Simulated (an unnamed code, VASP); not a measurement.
# RbO4 in VASP and in the unnamed code

The input INCAR:

```
  PREC = Accurate
  ENCUT = 520
  EDIFF = 1E-6
  ISMEAR = 0
  SIGMA = 0.1
  LREAL = False
  LASPH = True
  NELM = 150
  ALGO = Normal
  ISIF = 2
  LWAVE = False
  LCHARG = False
  ISPIN = 2
  MAGMOM = 0 0.48 0.48 0.48 0.48
  LORBIT = 11
  GGA = PE
  NBANDS = 28
```

The input KPOINTS:

```
regular mesh
0
Gamma
  8 8 8
```

The input POSCAR:

```
RbO4
1.0
    4.8849802303      0.0000000000      0.0000000000
    0.0000000000      4.8849802303      0.0000000000
    0.0000000000      0.0000000000      4.7968922627
Rb O
1 4
Direct
    0.0000000000      0.0000000000      0.0000000000
    0.5000000000      0.0000000000      0.3673179193
    0.0000000000      0.5000000000      0.6326820807
    0.5000000000      0.0000000000      0.6326820807
    0.0000000000      0.5000000000      0.3673179193
```

Input for the unnamed code:

```yaml
crystal:
  lattice:
    - [4.8849802303, 0.0, 0.0]
    - [0.0, 4.8849802303, 0.0]
    - [0.0, 0.0, 4.7968922627]
  atoms:
    - { symbol: Rb, position: [0.0, 0.0, 0.0] }
    - { symbol: O, position: [0.5, 0.0, 0.3673179193], spin: 0.48 }
    - { symbol: O, position: [0.0, 0.5, 0.6326820807], spin: 0.48 }
    - { symbol: O, position: [0.5, 0.0, 0.6326820807], spin: 0.48 }
    - { symbol: O, position: [0.0, 0.5, 0.3673179193], spin: 0.48 }
basis:
  ecutwfc: 420
kpoints:
  mp_grid: { grid: [8, 8, 8] }
  band_path:
    path:
      - [[0.0, 0.0, 0.0], [0.0, 0.5, 0.0], [0.5, 0.5, 0.0], [0.0, 0.0, 0.0], [0.0, 0.0, 0.5], [0.0, 0.5, 0.5], [0.5, 0.5, 0.5], [0.0, 0.0, 0.5]]
      - [[0.0, 0.5, 0.0], [0.0, 0.5, 0.5]]
      - [[0.5, 0.5, 0.0], [0.5, 0.5, 0.5]]
    npoints: 14
hamiltonian:
  xc: pbe
scf:
  occupations: { method: gaussian, width: 0.1 }
  n_extra_bands: 12
output:
  forces: true
  stress: true
  eigenvalues: true
  populations: true
  dos: { projected: true, de: 0.02, nscf_kmesh: { grid: [10, 10, 10] } }
  bader: true
  write_density: true
  write_potential: true
  elf: true
  volumetric_format: npy
magnetization:
  spin_polarized: true
checkpoint:
  read: start.run
  write: ck
  compress: false
  write_wavefunctions: false
  write_every: 100000
```

Alike in both runs: task single point; functional PBE; k mesh 8 × 8 × 8; occupations gaussian, width 0.1 eV; collinear spin.

|  | VASP | unnamed code |
| --- | --- | --- |
| version | VASP 6.6.1 | unnamed code |
| potentials or method | VASP PAW PBE potentials, release 64 (Rb_sv, O) | scalar-relativistic, plane waves, PAW |
| plane-wave cutoff (eV) | 520 | 420 |
| valence electrons in the cell | 33 | 33 |

The unnamed code gave:

```
gap on the k mesh at the Fermi level (eV)                     : none
pressure (GPa)                                                : 0.0
traceless stress, the component that is largest in VASP (GPa) : -0.04
rms of the force components (eV/Å)                            : 0.000
net moment per atom (μB)                                      : 0.60
size of the moment on the site where the two differ most (μB) : 0.44
```

Problem. Estimate VASP's values.

Solution. gap on the k mesh at the Fermi level (eV): none; pressure (GPa): 0.7; traceless stress, the component that is largest in VASP (GPa): 1.56; rms of the force components (eV/Å): 0.344; net moment per atom (μB): 0.60; size of the moment on the site where the two differ most (μB): 0.61.

Site moments also hang on the region over which each program counts them. Atom by atom the forces differ by 0.344 eV/Å (rms over components). A gap of «none» marks a metal or a gap that the smearing closes. The unnamed code's warnings: stability check not made, xc potential rough in thin density.

Cost of the runs:

- unnamed code: 80 s of wall time on 1 thread of an Arm Neoverse V2, started by `dft run input.yaml --threads 1 --pin off --max-ram 2048MiB --backend cpu --events-out ev --progress --plain --runs-dir out`.

Each time is that of a single run on a host shared with other jobs, which can slow it. A run may also have computed things that aren't shown. The unnamed code was a development build. These times show the scale of the cost.
